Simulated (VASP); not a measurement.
Here is a VASP 6.6.1 calculation.

Contents of INCAR:

```
PREC = Accurate
ENCUT = 600
EDIFF = 1E-6
ISMEAR = 0
SIGMA = 0.02
LREAL = F
LASPH = T
NELM = 120
ALGO = Normal
ISIF = 2
LWAVE = F
LCHARG = F
GGA = PE
NBANDS = 34
GGA_COMPAT = F
```

KPOINTS

```
regular mesh
0
Gamma
  6 6 4
```

File POSCAR:

```
SiO2
1.0
    4.8664474356      0.0000000000      0.0000000000
   -2.4332237178      4.2144671054      0.0000000000
    0.0000000000      0.0000000000      5.3655947805
Si O
3 6
Direct
    0.4616817654      0.0000000000      0.6666666667
    0.0000000000      0.4616817654      0.3333333333
    0.5383182346      0.5383182346      0.0000000000
    0.4077487933      0.2810346467      0.7739465206
    0.2810346467      0.4077487933      0.2260534794
    0.7189653533      0.1267141467      0.4406131872
    0.5922512067      0.8732858533      0.8927201461
    0.8732858533      0.5922512067      0.1072798539
    0.1267141467      0.7189653533      0.5593868128
```

Potentials or basis: VASP PAW PBE potentials, release 64 (Si, O).

Command:

```bash
$ cat potpaw_PBE.64/Si/POTCAR potpaw_PBE.64/O/POTCAR > POTCAR
$ mpirun -np 1 vasp_std > vasp.out
```

Predict the band gap on the k mesh.

5.92 eV (least direct gap 6.18 eV).

What does it give for the largest force?

0.016 eV/Å.

Estimate the pressure.

3.5 GPa.

Forces in eV/Å, atoms in the order of the input:
```
Si  -0.016  0.000  0.000
Si   0.008 -0.014  0.000
Si   0.008  0.014  0.000
O    0.009  0.004  0.007
O   -0.001  0.010 -0.007
O   -0.008  0.005  0.007
O   -0.008 -0.005 -0.007
O   -0.001 -0.010  0.007
O    0.009 -0.004 -0.007
```

Caveat: the cell differs from its parent crystal (strained cell); the cell stands under pressure. A k mesh can miss the band edges.

Timing: the PBE single point behind this (9 atoms in its input) took 3 min of wall time on one MPI rank of Intel Xeon (Emerald Rapids). The host was shared, so the time is rough.
